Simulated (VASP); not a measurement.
# InSb in VASP: relaxation of the atoms with PBE+D3(BJ)

Aim: the relaxation of the atoms of InSb with PBE+D3(BJ).

Everything below comes from runs of VASP 6.6.1. Logs are shortened: lines on timing, memory, paths and dates and some standing lists are left out, and cuts for length are marked.

**1. The cell of the first run**

The cell holds a slab with vacuum, 4 atoms: a = 4.645 Å, b = 4.645 Å, c = 19.049 Å, α = 90.00°, β = 90.00°, γ = 120.00°.

**2. Relaxation of the atoms, PBE+D3(BJ) (layers slid over each other)**

File INCAR:

```
ALGO = Normal
DIPOL = 0.5 0.5 0.357
EDIFF = 1E-7
EDIFFG = -0.003
ENCUT = 450
GGA = PE
GGA_COMPAT = False
IBRION = 2
IDIPOL = 3
ISIF = 2
ISMEAR = 0
IVDW = 12
LASPH = True
LCHARG = False
LDIPOL = True
LREAL = False
LWAVE = False
NELM = 120
NELMDL = -8
NELMIN = 4
NSW = 40
PREC = Accurate
SIGMA = 0.05
```

File KPOINTS:

```
k-points
0
Gamma
  6 6 1
```

File POSCAR:

```
InSb
1.0
    4.6453220953      0.0000000000      0.0000000000
   -2.3226610477      4.0229669433      0.0000000000
    0.0000000000      0.0000000000     19.0491157136
In Sb
2 2
Selective dynamics
Direct
    0.3333333333      0.6666666667      0.2839514075  F F T
    0.8888888889      0.4444444444      0.4769357677  F F T
    0.6666666667      0.3333333333      0.2362314381  F F F
    0.5555555556      0.7777777778      0.4319017427  F F T
```

Potentials or basis: VASP PAW PBE potentials, release 64 (In_d, Sb).

Command:

```console
cat potpaw_PBE.64/In_d/POTCAR potpaw_PBE.64/Sb/POTCAR > POTCAR
mpirun -np 1 vasp_std > vasp.out
```

OUTCAR:

```text
EDIFF = 1E-7
   EDIFFG = -0.003
   ENCUT = 450
   GGA = PE
   IBRION = 2
   ISIF = 2
   ISMEAR = 0
   IVDW = 12
   LASPH = True
   LREAL = False
   NELM = 120
   NELMDL = -8
   NELMIN = 4
   NSW = 40
   PREC = Accurate
 IVDW          = 12

 ion  position               nearest neighbor table
   1  0.333  0.667  0.284-   3 2.83   3 2.83   3 2.83   4 2.96
   2  0.889  0.444  0.477-   4 2.82   4 2.82   4 2.82
   3  0.667  0.333  0.236-   1 2.83   1 2.83   1 2.83
   4  0.556  0.778  0.432-   2 2.82   2 2.82   2 2.82   1 2.96

  LATTYP: Found a hexagonal cell.
 ALAT       =     4.6453220953
 C/A-ratio  =     4.1007093422

  Lattice vectors:

 A1 = (   4.6453220953,   0.0000000000,   0.0000000000)
 A2 = (  -2.3226610477,   4.0229669433,   0.0000000000)
 A3 = (   0.0000000000,   0.0000000000,  19.0491157136)

Analysis of symmetry for initial positions (statically):
=====================================================================
 Subroutine PRICEL returns:
 Original cell was already a primitive cell.

 Routine SETGRP: Setting up the symmetry group for a
 hexagonal supercell.

 Subroutine GETGRP returns: Found  2 space group operations
 (whereof  2 operations were pure point group operations)
 out of a pool of 24 trial point group operations.

The static configuration has the point symmetry C_1h.

Analysis of symmetry for dynamics (positions and initial velocities):
=====================================================================
 Subroutine PRICEL returns:
 Original cell was already a primitive cell.

 Routine SETGRP: Setting up the symmetry group for a
 hexagonal supercell.

 Subroutine GETGRP returns: Found  2 space group operations
 (whereof  2 operations were pure point group operations)
 out of a pool of 24 trial point group operations.

The dynamic configuration has the point symmetry C_1h.

Analysis of constrained symmetry for selective dynamics:
=====================================================================
 Subroutine PRICEL returns:
 Original cell was already a primitive cell.

 Routine SETGRP: Setting up the symmetry group for a
 hexagonal supercell.

 Subroutine GETGRP returns: Found  2 space group operations
 (whereof  2 operations were pure point group operations)
 out of a pool of 24 trial point group operations.

The constrained configuration has the point symmetry C_1h.

 Subroutine INISYM returns: Found  2 space group operations
 (whereof  2 operations are pure point group operations),
 and found     1 'primitive' translations

----------------------------------------------------------------------------------------

                                     Primitive cell

  volume of cell :     355.9894

  direct lattice vectors                    reciprocal lattice vectors
     4.645322095  0.000000000  0.000000000     0.215270326  0.124286380  0.000000000
    -2.322661048  4.022966943  0.000000000     0.000000000  0.248572761  0.000000000
     0.000000000  0.000000000 19.049115714     0.000000000  0.000000000  0.052495875

  length of vectors
     4.645322095  4.645322095 19.049115714     0.248572761  0.248572761  0.052495875

  position of ions in fractional coordinates (direct lattice)
     0.333333333  0.666666667  0.283951407
     0.888888889  0.444444444  0.476935768
     0.666666667  0.333333333  0.236231438
     0.555555556  0.777777778  0.431901743

  ion indices of the primitive-cell ions
   primitive index   ion index
                 1           1
                 2           2
                 3           3
                 4           4

----------------------------------------------------------------------------------------

 KPOINTS: k-points

Automatic generation of k-mesh.
 Grid dimensions read from file:
 generate k-points for:    6    6    1

 Generating k-lattice:

  Cartesian coordinates                     Fractional coordinates (reciprocal lattice)
     0.035878388  0.020714397  0.000000000     0.166666667  0.000000000  0.000000000
     0.000000000  0.041428793  0.000000000     0.000000000  0.166666667  0.000000000
     0.000000000  0.000000000  0.052495875     0.000000000  0.000000000  1.000000000

  Length of vectors
     0.041428793  0.041428793  0.052495875

  Shift w.r.t. Gamma in fractional coordinates (k-lattice)
     0.000000000  0.000000000  0.000000000

 Subroutine IBZKPT returns following result:
 ===========================================

 Found     13 irreducible k-points:

 Following reciprocal coordinates:
            Coordinates               Weight
  0.000000  0.000000  0.000000      1.000000
  0.166667 -0.000000  0.000000      2.000000
  0.000000  0.166667  0.000000      4.000000
  0.333333 -0.000000  0.000000      2.000000
  0.000000  0.333333  0.000000      4.000000
  0.500000 -0.000000  0.000000      1.000000
  0.000000  0.500000  0.000000      2.000000
  0.166667  0.166667  0.000000      4.000000
 -0.166667  0.333333  0.000000      2.000000
  0.333333  0.166667  0.000000      4.000000
 -0.166667  0.500000  0.000000      4.000000
  0.500000  0.333333  0.000000      4.000000
  0.333333  0.333333  0.000000      2.000000
   k-points           NKPTS =     13   k-points in BZ     NKDIM =     13   number of bands    NBANDS=     22
   number of dos      NEDOS =    301   number of ions     NIONS =      4
   total plane-waves  NPLWV = 143360
   dimension x,y,z NGX =    32 NGY =   32 NGZ =  140
   dimension x,y,z NGXF=    64 NGYF=   64 NGZF=  280
   ions per type =               2   2
   NGX,Y,Z   is equivalent  to a cutoff of  11.45, 11.45, 12.22 a.u.
   NGXF,Y,Z  is equivalent  to a cutoff of  22.90, 22.90, 24.44 a.u.
 SYSTEM =  unknown system
   PREC   = accura    normal or accurate (medium, high low for compatibility)
   ISTART =      0    job   : 0-new  1-cont  2-samecut
   ICHARG =      2    charge: 1-file 2-atom 10-const
   ISPIN  =      1    spin polarized calculation?
   LNONCOLLINEAR =      F non collinear calculations
   LSORBIT =      F    spin-orbit coupling
   LASPH  =      T    aspherical Exc in radial PAW
   ENCUT  =  450.0 eV  33.07 Ry    5.75 a.u.   8.03  8.03 32.95*2*pi/ulx,y,z
   NELM   =    120;   NELMIN=  4; NELMDL= -8     # of ELM steps
   EDIFF  = 0.1E-06   stopping-criterion for ELM
   LREAL  =      F    real-space projection
   EDIFFG = -.3E-02   stopping-criterion for IOM
   NSW    =     40    number of steps for IOM
   IBRION =      2    ionic relax: 0-MD 1-quasi-New 2-CG
   NFREE  =      1    steps in history (QN), initial steepest desc. (CG)
   ISIF   =      2    stress and relaxation
   ISYM   =      2    0-nonsym 1-usesym 2-fastsym
   POTIM  = 0.5000    time-step for ionic-motion
   TEBEG  =    0.0;   TEEND  =   0.0 temperature during run
   PSTRESS=    0.0 pullay stress
   NELECT =      36.0000    total number of electrons
   NUPDOWN=      -1.0000    fix difference up-down
   EMIN   =  10.00;   EMAX   =-10.00  energy-range for DOS
   EFERMI =   0.00;   METHOD = LEGACY
   ISMEAR =     0;   SIGMA  =   0.05  broadening in eV -4-tet -1-fermi 0-gaus
   EFERMI_NEDOS =   21; number of points for ismear=-14 and -15
   IALGO  =     38    algorithm
   IMIX   =      4    mixing-type and parameters
     AMIX     =   0.40;   BMIX     =  1.00
     AMIX_MAG =   1.60;   BMIX_MAG =  1.00
  volume/ion in A,a.u.               =      89.00       600.58
  Fermi-wavevector in a.u.,A,eV,Ry     =   0.762717  1.441326  7.915011  0.581737
  Thomas-Fermi vector in A             =   1.862240
   LORBIT       =      0    0 simple, 1 ext, 2 COOP (PROOUT), +10 PAW based schemes
   GGA     = PE    functional components
   LHFCALC =     F    Hartree Fock is set to
   AEXX    =    0.0000 exact exchange contribution
   IVDW    =    12    specifies the selected vdW correction
   LEPSILON=     F    determine dielectric tensor
   LRPA    =     F    only Hartree local field effects (RPA)
 conjugate gradient relaxation of ions
 non-spin polarized calculation
 Gauss-broadening in eV      SIGMA  =   0.05
  energy-cutoff  :      450.00
  volume of cell :      355.99
 maximum number of plane-waves:      7750
   NGX = 17   NGY = 17   NGZ = 65

--------------------------------------- Ionic step        1  -------------------------------------------

 number of electron      36.0000005 magnetization

 Free energy of the ion-electron system (eV)
  ---------------------------------------------------
  ext. energy  EPLUGINS =         0.00000000
  ---------------------------------------------------
  free energy    TOTEN  =       -12.54991482 eV

  energy without entropy =      -12.54920169  energy(sigma->0) =      -12.54955826

------------------------ aborting loop because EDIFF is reached ----------------------------------------

 Edisp (eV)   -0.89292

 E8    (eV) :    -0.4479

  FORCE on cell =-STRESS in cart. coord.  units (eV):
  Direction    XX          YY          ZZ          XY          YZ          ZX
  --------------------------------------------------------------------------------------
  -------------------------------------------------------------------------------------
  Total      -0.29439     0.11220     0.23170    -0.35212    -0.00264    -0.00457
  in kB      -1.32495     0.50496     1.04278    -1.58475    -0.01187    -0.02057
  external pressure =        0.07 kB  Pullay stress =        0.00 kB
[... 103 lines left out ...]
  FREE ENERGIE OF THE ION-ELECTRON SYSTEM (eV)
  ---------------------------------------------------
  free  energy   TOTEN  =       -13.4447448125 eV

  energy  without entropy=      -13.4438959023  energy(sigma->0) =      -13.44432036

[... ionic steps 4 to 8 ...]

--------------------------------------- Ionic step        9  -------------------------------------------

 number of electron      35.9999995 magnetization

------------------------ aborting loop because EDIFF is reached ----------------------------------------

 Edisp (eV)   -0.88811

 E8    (eV) :    -0.4452
[... 73 lines left out ...]
  energy  without entropy=      -13.4445762992  energy(sigma->0) =      -13.44496713

--------------------------------------- Ionic step       11  -------------------------------------------

 number of electron      35.9999996 magnetization

 dipolmoment           0.000000      0.000000     -0.153920 electrons x Angstroem

 Free energy of the ion-electron system (eV)
  ---------------------------------------------------
  ext. energy  EPLUGINS =         0.00000000
  ---------------------------------------------------
  free energy    TOTEN  =       -12.55723596 eV

  energy without entropy =      -12.55644968  energy(sigma->0) =      -12.55684282

 E-fermi :  -0.7549     XC(G=0):  -4.0422

 val. band max:       -0.7980887304   @ k =   0.0000   0.0000   0.0000
 cond. band min:      -0.7122157074   @ k =   0.0000   0.0000   0.0000
 fundamental gap:      0.0858730231
 Fermi energy:        -0.7548840475

 k-point     1 :       0.0000    0.0000    0.0000
  band No.  band energies     occupation
      1     -15.7602      2.00000
      2     -15.7133      2.00000
      3     -15.7093      2.00000
      4     -15.6483      2.00000
      5     -15.6355      2.00000
      6     -15.0272      2.00000
[... 314 lines left out ...]
     21       2.6134      0.00000
     22       3.4653      0.00000

------------------------ aborting loop because EDIFF is reached ----------------------------------------

 vacuum level on the upper side and lower side of the slab       (xc-potential included)        -0.836         0.642

 Edisp (eV)   -0.88813

 E8    (eV) :    -0.4452

  FORCE on cell =-STRESS in cart. coord.  units (eV):
  Direction    XX          YY          ZZ          XY          YZ          ZX
  --------------------------------------------------------------------------------------
  -------------------------------------------------------------------------------------
  Total      -0.25894     0.14937    -0.00491    -0.35360    -0.04960    -0.08591
  in kB      -1.16540     0.67224    -0.02210    -1.59144    -0.22324    -0.38666
  external pressure =       -0.17 kB  Pullay stress =        0.00 kB
[... 19 lines left out ...]
  FREE ENERGIE OF THE ION-ELECTRON SYSTEM (eV)
  ---------------------------------------------------
  free  energy   TOTEN  =       -13.4453649232 eV

  energy  without entropy=      -13.4445786424  energy(sigma->0) =      -13.44497178

 reached required accuracy - stopping structural energy minimisation

 vacuum level on the upper side and lower side of the slab         2.740         4.265
```

Run time: 24 min. Hardware: 1 thread of Intel Xeon 8259CL, shared host; peak memory 0.44 GiB.

What came out:

```yaml
Free_energy: -13.4454 eV
Energy_gained_by_relaxing: 0.6 meV/atom
Ionic_steps: 11
Band_gap_on_the_k_mesh: zero (bands 18 and 19 overlap by 0.14 eV)
Dispersion_energy_per_atom: -0.222 eV
```

Step by step:
```csv
step,energy change (eV),largest force on free atoms (eV/Å),pressure (GPa)
1,0.0000,0.1239,0.01
2,-0.0008,0.0971,0.01
3,-0.0019,0.0354,0.02
4,-0.0020,0.0245,0.03
5,-0.0021,0.0198,0.03
6,-0.0022,0.0159,0.02
7,-0.0023,0.0219,0.01
8,-0.0024,0.0184,0.00
9,-0.0025,0.0097,-0.02
10,-0.0025,0.0047,-0.02
11,-0.0025,0.0023,-0.02
```

Final structure:
```xyz
4
Lattice="4.6453 0.0000 0.0000 -2.3227 4.0230 0.0000 0.0000 0.0000 19.0491" Properties=species:S:1:pos:R:3 pbc="T T T"
In    0.0000    2.6820    5.4161
In    3.0969    1.7880    9.1031
Sb    2.3227    1.3410    4.5000
Sb    0.7742    3.1290    8.2785
```

Caveat: the cell differs from its parent crystal (layers slid over each other); spin-orbit coupling is left out, which moves the levels of the heavy elements.

The gap in the log of VASP goes by the Fermi energy; the results here count the filled bands.